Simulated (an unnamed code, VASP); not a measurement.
## One calculation of Ti, two programs

The input POSCAR:

```
Ti
1.0
   -1.6410000000      1.5179250000      1.6410000000
    1.6410000000     -1.5179250000      1.6410000000
    1.6410000000      1.5179250000     -1.6410000000
Ti
1
Direct
    0.0000000000      0.0000000000      0.0000000000
```

File INCAR.step1:

```
ALGO     = Normal         # electronic algorithm
EDIFF    = 1E-4           # SCF threshold, eV
ENCUT    = 520            # plane-wave cutoff, eV
GGA      = PE             # functional
ISMEAR   = 0              # smearing method
LASPH    = True           # aspherical terms in the spheres
LCHARG   = False          # write CHGCAR
LREAL    = False          # projectors in reciprocal space
LWAVE    = True           # write WAVECAR
NBANDS   = 12             # bands
NELM     = 100            # most SCF steps
PREC     = Accurate       # precision mode
SIGMA    = 0.15           # smearing width, eV
```

File INCAR.step2:

```
ALGO     = Normal         # electronic algorithm
EDIFF    = 1E-6           # SCF threshold, eV
ENCUT    = 520            # plane-wave cutoff, eV
ISIF     = 2              # what is computed and relaxed
ISMEAR   = 0              # smearing method
ISTART   = 1            
LASPH    = True           # aspherical terms in the spheres
LCHARG   = False          # write CHGCAR
LMIXTAU  = True         
LREAL    = False          # projectors in reciprocal space
LWAVE    = False          # write WAVECAR
METAGGA  = R2SCAN         # meta-GGA
NBANDS   = 12             # bands
NELM     = 100            # most SCF steps
PREC     = Accurate       # precision mode
SIGMA    = 0.15           # smearing width, eV
```

KPOINTS

```
k-points
0
Gamma
  20 20 20
```

Input for the unnamed code:

```yaml
crystal:
  lattice:
    - [-1.641, 1.517925, 1.641]
    - [1.641, -1.517925, 1.641]
    - [1.641, 1.517925, -1.641]
  atoms:
    - { symbol: Ti, position: [0.0, 0.0, 0.0] }
basis:
  ecutwfc: 500
kpoints:
  mp_grid: { grid: [20, 20, 20] }
hamiltonian:
  xc: r2scan
scf:
  occupations: { method: gaussian, width: 0.15 }
output:
  forces: true
  stress: true
  eigenvalues: true
```

Change from the starting cell: strain -0.0750 x Voigt [0, 1, 0, 0, 0, 0], atoms carried along.

Alike in both runs: task single point; functional r2SCAN; k mesh 20 × 20 × 20; occupations gaussian, width 0.15 eV; no spin polarisation.

```csv
,VASP,unnamed code
version,VASP 6.6.1,unnamed code
potentials or method,"VASP PAW PBE potentials, release 64 (Ti_sv)","scalar-relativistic, plane waves, PAW"
plane-wave cutoff (eV),520,500
valence electrons in the cell,12,12
```

```csv
,VASP,unnamed code,unnamed code less VASP
gap on the k mesh at the Fermi level (eV),none,none,-
pressure (GPa),6.7,6.3,-0.37
"traceless stress, the component that is largest in VASP (GPa)",-1.71,-1.70,+0.006
```

VASP's potentials were made for PBE, not for r2SCAN. A gap of «none» marks a metal or a gap that the smearing closes. The functional is the same, so the differences come from potentials, cutoffs and numerics.

Cost of the runs:

|  | unnamed code | VASP |
| --- | --- | --- |
| wall time | 10 s | not given |
| run on | 1 thread | 1 core |
| processor | AMD EPYC 7R43 (Zen 3) | Intel Xeon Platinum 8375C (Ice Lake) |
| launch command | `dft run input.yaml --threads 1 --pin off --max-ram 2560MiB --backend cpu --events-out ev --progress --plain --runs-dir out` | `mpirun -np 1 vasp_std > vasp.out` |

Each time is that of a single run on a host shared with other jobs, which can slow it. A time includes anything else that the run computed. The unnamed code was a development build.
